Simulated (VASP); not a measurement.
Wanted: the native input for a VASP 6.6.1 run.

- Task: single point
- Functional: PBEsol
- Potentials or basis: VASP PAW PBE potentials, release 64 (Mg, S)
- Cutoff: 520 eV
- k mesh: 10 × 10 × 12
- Occupations: gaussian, width 0.1 eV
- Spin: no spin polarisation
- Dipole correction: no
- Further INCAR settings: ALGO = Normal; EDIFF = 1e-06; NBANDS = 18

The structure of MgS3 lies in POSCAR:

```
MgS3
1.0
    4.0335288191      0.0000000000      0.0000000000
    0.0000000000      4.8196254318      0.0000000000
    0.0000000000      0.0000000000      3.7709234399
Mg S
1 3
Direct
    0.0000000000      0.5000000000      0.0452369746
    0.5000000000      0.0000000000      0.5559113334
    0.0000000000      0.0000000000      0.2996198072
    0.5000000000      0.5000000000      0.7659028848
```

This cell differs from its parent crystal: strained.

One way to write it, as run:

INCAR

```
SYSTEM = MgS3
PREC     = Accurate       ! precision mode
ENCUT    = 520            ! plane-wave cutoff, eV
EDIFF    = 1E-6           ! SCF threshold, eV
ISMEAR   = 0              ! smearing method
SIGMA    = 0.1            ! smearing width, eV
LREAL    = .FALSE.        ! projectors in reciprocal space
LASPH    = .TRUE.         ! aspherical terms in the spheres
NELM     = 100            ! most SCF steps
ALGO     = Normal         ! electronic algorithm
ISIF     = 2              ! what is computed and relaxed
LWAVE    = .FALSE.        ! write WAVECAR
LCHARG   = .FALSE.        ! write CHGCAR
GGA      = PS             ! functional
NBANDS   = 18             ! bands
```

KPOINTS

```
Automatic mesh
0
G
  10 10 12
  0 0 0
```

Potentials or basis: VASP PAW PBE potentials, release 64 (Mg, S).

The run is started by

```sh
$ cat potpaw_PBE.64/Mg/POTCAR potpaw_PBE.64/S/POTCAR > POTCAR
$ mpirun -np 1 vasp_std > vasp.out
```

It gave:

| Item | Value |
| --- | --- |
| Pressure | 6.2 GPa |
| Largest force | 2.248 eV/Å |
| Band gap on the k mesh | zero (band 10 reaches 7.01 eV, above the bottom of band 11 at 5.06 eV) |

Caveat: the cell differs from its parent crystal (strained); the PAW data sets were made with another functional, which shifts forces and pressure a little.

It took 2.1 min on 1 thread of Intel(R) Xeon(R) 6975P-C (Granite Rapids), with other jobs on the host, peak memory 0.39 GiB.
